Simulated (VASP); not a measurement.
# GaP (F-43m) in VASP: further runs, part 2 of 2

VASP 6.6.1.

## Step 3: Single point, PBE

INCAR

```
PREC = Accurate
ENCUT = 500
EDIFF = 1E-6
ISMEAR = 0
SIGMA = 0.01
LREAL = F
LASPH = T
NELM = 120
ALGO = Normal
ISIF = 2
LWAVE = F
LCHARG = F
GGA = PE
NBANDS = 16
GGA_COMPAT = F
```

KPOINTS

```
regular mesh
0
Gamma
  8 8 8
```

POSCAR

```
GaP
1.0
    0.0000000000      2.7254521083      2.7254521083
    2.7254521083      0.0000000000      2.7254521083
    2.7254521083      2.7254521083      0.0000000000
Ga P
1 1
Direct
    0.0000000000      0.0000000000      0.0000000000
    0.2500000000      0.2500000000      0.2500000000
```

Potentials or basis: VASP PAW PBE potentials, release 64 (Ga_d, P).

Command:

```bash
$ cat potpaw_PBE.64/Ga_d/POTCAR potpaw_PBE.64/P/POTCAR > POTCAR
$ mpirun -np 1 vasp_std > vasp.out
```

OUTCAR:

```text
PREC = Accurate
   ENCUT = 500
   EDIFF = 1E-6
   ISMEAR = 0
   LREAL = F
   LASPH = T
   NELM = 120
   ISIF = 2
   GGA = PE

 ion  position               nearest neighbor table
   1  0.000  0.000  0.000-   2 2.36   2 2.36   2 2.36   2 2.36
   2  0.250  0.250  0.250-   1 2.36   1 2.36   1 2.36   1 2.36

  LATTYP: Found a face centered cubic cell.
 ALAT       =     5.4509042166

  Lattice vectors:

 A1 = (   0.0000000000,   2.7254521083,   2.7254521083)
 A2 = (   2.7254521083,   0.0000000000,   2.7254521083)
 A3 = (   2.7254521083,   2.7254521083,   0.0000000000)

Analysis of symmetry for initial positions (statically):
=====================================================================
 Subroutine PRICEL returns:
 Original cell was already a primitive cell.

 Routine SETGRP: Setting up the symmetry group for a
 face centered cubic supercell.

 Subroutine GETGRP returns: Found 24 space group operations
 (whereof 24 operations were pure point group operations)
 out of a pool of 48 trial point group operations.

The static configuration has the point symmetry T_d .

Analysis of symmetry for dynamics (positions and initial velocities):
=====================================================================
 Subroutine PRICEL returns:
 Original cell was already a primitive cell.

 Routine SETGRP: Setting up the symmetry group for a
 face centered cubic supercell.

 Subroutine GETGRP returns: Found 24 space group operations
 (whereof 24 operations were pure point group operations)
 out of a pool of 48 trial point group operations.

The dynamic configuration has the point symmetry T_d .

 Subroutine INISYM returns: Found 24 space group operations
 (whereof 24 operations are pure point group operations),
 and found     1 'primitive' translations

----------------------------------------------------------------------------------------

                                     Primitive cell

  volume of cell :      40.4898

  direct lattice vectors                    reciprocal lattice vectors
     0.000000000  2.725452108  2.725452108    -0.183455801  0.183455801  0.183455801
     2.725452108  0.000000000  2.725452108     0.183455801 -0.183455801  0.183455801
     2.725452108  2.725452108  0.000000000     0.183455801  0.183455801 -0.183455801

  length of vectors
     3.854371335  3.854371335  3.854371335     0.317754769  0.317754769  0.317754769

  position of ions in fractional coordinates (direct lattice)
     0.000000000  0.000000000  0.000000000
     0.250000000  0.250000000  0.250000000

  ion indices of the primitive-cell ions
   primitive index   ion index
                 1           1
                 2           2

----------------------------------------------------------------------------------------

 KPOINTS: regular mesh

Automatic generation of k-mesh.
 Grid dimensions read from file:
 generate k-points for:    8    8    8

 Generating k-lattice:

  Cartesian coordinates                     Fractional coordinates (reciprocal lattice)
    -0.022931975  0.022931975  0.022931975     0.125000000  0.000000000  0.000000000
     0.022931975 -0.022931975  0.022931975     0.000000000  0.125000000  0.000000000
     0.022931975  0.022931975 -0.022931975     0.000000000  0.000000000  0.125000000

  Length of vectors
     0.039719346  0.039719346  0.039719346

  Shift w.r.t. Gamma in fractional coordinates (k-lattice)
     0.000000000  0.000000000  0.000000000

 Subroutine IBZKPT returns following result:
 ===========================================

 Found     29 irreducible k-points:

 Following reciprocal coordinates:
            Coordinates               Weight
  0.000000  0.000000  0.000000      1.000000
  0.125000  0.000000  0.000000      8.000000
  0.250000  0.000000  0.000000      8.000000
  0.375000  0.000000  0.000000      8.000000
  0.500000  0.000000  0.000000      4.000000
  0.125000  0.125000  0.000000      6.000000
[... 16 lines left out ...]
  0.500000  0.250000  0.125000     48.000000
 -0.375000  0.250000  0.125000     24.000000
 [... further k-points ...]
   k-points           NKPTS =     29   k-points in BZ     NKDIM =     29   number of bands    NBANDS=     16
   number of dos      NEDOS =    301   number of ions     NIONS =      2
   total plane-waves  NPLWV =  21952
   dimension x,y,z NGX =    28 NGY =   28 NGZ =   28
   dimension x,y,z NGXF=    56 NGYF=   56 NGZF=   56
   ions per type =               1   1
   NGX,Y,Z   is equivalent  to a cutoff of  12.08, 12.08, 12.08 a.u.
   NGXF,Y,Z  is equivalent  to a cutoff of  24.15, 24.15, 24.15 a.u.
 SYSTEM =  unknown system
   PREC   = accura    normal or accurate (medium, high low for compatibility)
   ISTART =      0    job   : 0-new  1-cont  2-samecut
   ICHARG =      2    charge: 1-file 2-atom 10-const
   ISPIN  =      1    spin polarized calculation?
   LNONCOLLINEAR =      F non collinear calculations
   LSORBIT =      F    spin-orbit coupling
   LASPH  =      T    aspherical Exc in radial PAW
   ENCUT  =  500.0 eV  36.75 Ry    6.06 a.u.   7.03  7.03  7.03*2*pi/ulx,y,z
   NELM   =    120;   NELMIN=  2; NELMDL= -5     # of ELM steps
   EDIFF  = 0.1E-05   stopping-criterion for ELM
   LREAL  =      F    real-space projection
   EDIFFG = 0.1E-04   stopping-criterion for IOM
   NSW    =      0    number of steps for IOM
   IBRION =     -1    ionic relax: 0-MD 1-quasi-New 2-CG
   NFREE  =      0    steps in history (QN), initial steepest desc. (CG)
   ISIF   =      2    stress and relaxation
   ISYM   =      2    0-nonsym 1-usesym 2-fastsym
   POTIM  = 0.5000    time-step for ionic-motion
   TEBEG  =    0.0;   TEEND  =   0.0 temperature during run
   PSTRESS=    0.0 pullay stress
   NELECT =      18.0000    total number of electrons
   NUPDOWN=      -1.0000    fix difference up-down
   EMIN   =  10.00;   EMAX   =-10.00  energy-range for DOS
   EFERMI =   0.00;   METHOD = LEGACY
   ISMEAR =     0;   SIGMA  =   0.01  broadening in eV -4-tet -1-fermi 0-gaus
   EFERMI_NEDOS =   21; number of points for ismear=-14 and -15
   IALGO  =     38    algorithm
   IMIX   =      4    mixing-type and parameters
     AMIX     =   0.40;   BMIX     =  1.00
     AMIX_MAG =   1.60;   BMIX_MAG =  1.00
  volume/ion in A,a.u.               =      20.24       136.62
  Fermi-wavevector in a.u.,A,eV,Ry     =   1.249445  2.361109 21.240226  1.561113
  Thomas-Fermi vector in A             =   2.383485
   LORBIT       =      0    0 simple, 1 ext, 2 COOP (PROOUT), +10 PAW based schemes
   GGA     = PE    functional components
   LHFCALC =     F    Hartree Fock is set to
   AEXX    =    0.0000 exact exchange contribution
   IVDW    =     0    specifies the selected vdW correction
   LEPSILON=     F    determine dielectric tensor
   LRPA    =     F    only Hartree local field effects (RPA)
 non-spin polarized calculation
 Gauss-broadening in eV      SIGMA  =   0.01
  energy-cutoff  :      500.00
  volume of cell :       40.49
 maximum number of plane-waves:      1056
   NGX = 13   NGY = 13   NGZ = 13

 number of electron      18.0000016 magnetization

 Free energy of the ion-electron system (eV)
  ---------------------------------------------------
  ext. energy  EPLUGINS =         0.00000000
  ---------------------------------------------------
  free energy    TOTEN  =        -9.11614998 eV

  energy without entropy =       -9.11614998  energy(sigma->0) =       -9.11614998

 E-fermi :   4.7721     XC(G=0):  -9.8320

 val. band max:        4.6500378238   @ k =   0.0000   0.0000   0.0000
 cond. band min:       6.2921464680   @ k =   0.3750   0.3750   0.0000
 fundamental gap:      1.6421086442
 Fermi energy:         4.7721118181

 k-point     1 :       0.0000    0.0000    0.0000
  band No.  band energies     occupation
      1      -9.9005      2.00000
      2      -9.9005      2.00000
      3      -9.9005      2.00000
      4      -9.8008      2.00000
      5      -9.8008      2.00000
      6      -7.8401      2.00000
[... 8 lines left out ...]
     15      14.4372      0.00000
     16      14.4372      0.00000
[... 419 lines left out ...]
 k-point    24 :      -0.3750    0.2500    0.1250
  band No.  band energies     occupation
      1      -9.9885      2.00000
      2      -9.8696      2.00000
      3      -9.8575      2.00000
      4      -9.8059      2.00000
      5      -9.7935      2.00000
      6      -5.3691      2.00000
[... 8 lines left out ...]
     15      16.6543      0.00000
     16      17.1585      0.00000

 [... further k-points ...]

------------------------ aborting loop because EDIFF is reached ----------------------------------------

  FORCE on cell =-STRESS in cart. coord.  units (eV):
  Direction    XX          YY          ZZ          XY          YZ          ZX
  --------------------------------------------------------------------------------------
  -------------------------------------------------------------------------------------
  Total        0.6047621      0.6047621      0.6047621     -0.0000000      0.0000000     -0.0000000
  in kB       23.9303734     23.9303734     23.9303734     -0.0000000      0.0000000     -0.0000000
  external PRESSURE =      23.9303734 kB  Pullay stress =       0.0000000 kB

 VOLUME and BASIS-vectors are now :
 -----------------------------------------------------------------------------
  energy-cutoff  :      500.00
  volume of cell :       40.49
      direct lattice vectors                 reciprocal lattice vectors
     0.000000000  2.725452108  2.725452108    -0.183455801  0.183455801  0.183455801
     2.725452108  0.000000000  2.725452108     0.183455801 -0.183455801  0.183455801
     2.725452108  2.725452108  0.000000000     0.183455801  0.183455801 -0.183455801

 POSITION                                       TOTAL-FORCE (eV/Angst)
 -----------------------------------------------------------------------------------
      0.00000      0.00000      0.00000        -0.000000     -0.000000      0.000000
      1.36273      1.36273      1.36273         0.000000      0.000000     -0.000000
 -----------------------------------------------------------------------------------
    total drift:                                0.000001      0.000001      0.000001

  FREE ENERGIE OF THE ION-ELECTRON SYSTEM (eV)
  ---------------------------------------------------
  free  energy   TOTEN  =        -9.1161499835 eV

  energy  without entropy=       -9.1161499835  energy(sigma->0) =       -9.11614998
```

Wall time 9.5 s (1 thread of Intel Xeon 8481C, shared host); peak memory 0.16 GiB.

What came out:

| Quantity | Value |
| --- | --- |
| Free energy | -9.1161 eV |
| Pressure | 2.4 GPa |
| Band gap on the k mesh | 1.64 eV (least direct gap 1.82 eV) |

A k mesh can miss the band edges.
